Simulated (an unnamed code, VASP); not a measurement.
**BeTe in VASP and in the unnamed code**

```
CELL_PARAMETERS angstrom
4.03085 0.00000 0.00000
-2.01543 3.49082 0.00000
0.00000 0.00000 8.14404
ATOMIC_POSITIONS crystal
Be 0.33333 0.66667 0.25000
Be 0.66667 0.33333 0.75000
Te 0.66667 0.33333 0.25000
Te 0.33333 0.66667 0.75000
```

Alike in both runs: task single point; functional PBE; k mesh 12 × 12 × 4; non-collinear spin, spin-orbit coupling.

```csv
,VASP,unnamed code
version,VASP 6.6.1,unnamed code
potentials or method,"VASP PAW PBE potentials, release 64 (Be, Te)","plane waves, PAW"
plane-wave cutoff (eV),520,420
occupations,"gaussian, width 0.01 eV",fixed
valence electrons in the cell,16,36
```

The unnamed code gave:

| Quantity | Value |
| --- | --- |
| pressure (GPa) | 0.3 |
| traceless stress, the component that is largest in VASP (GPa) | -0.06 |

Task: Estimate VASP's values.

Result: Pressure (GPa): 0.5; traceless stress, the component that is largest in VASP (GPa): -0.22.

VASP's potentials hold 16 valence electrons a cell and the unnamed code's 36, so a difference there can come from the potentials and not from the codes.

Run times:

- unnamed code: 51 s of wall time on 2 threads of an AMD EPYC (Zen 3), started by `dft run input.yaml --threads 2 --pin off --max-ram 2211MiB --backend cpu --events-out ev --progress --plain --runs-dir out`.

Each run was timed once on a host shared with other jobs, which can slow it. A time includes anything else that the run computed. The unnamed code was a development build.
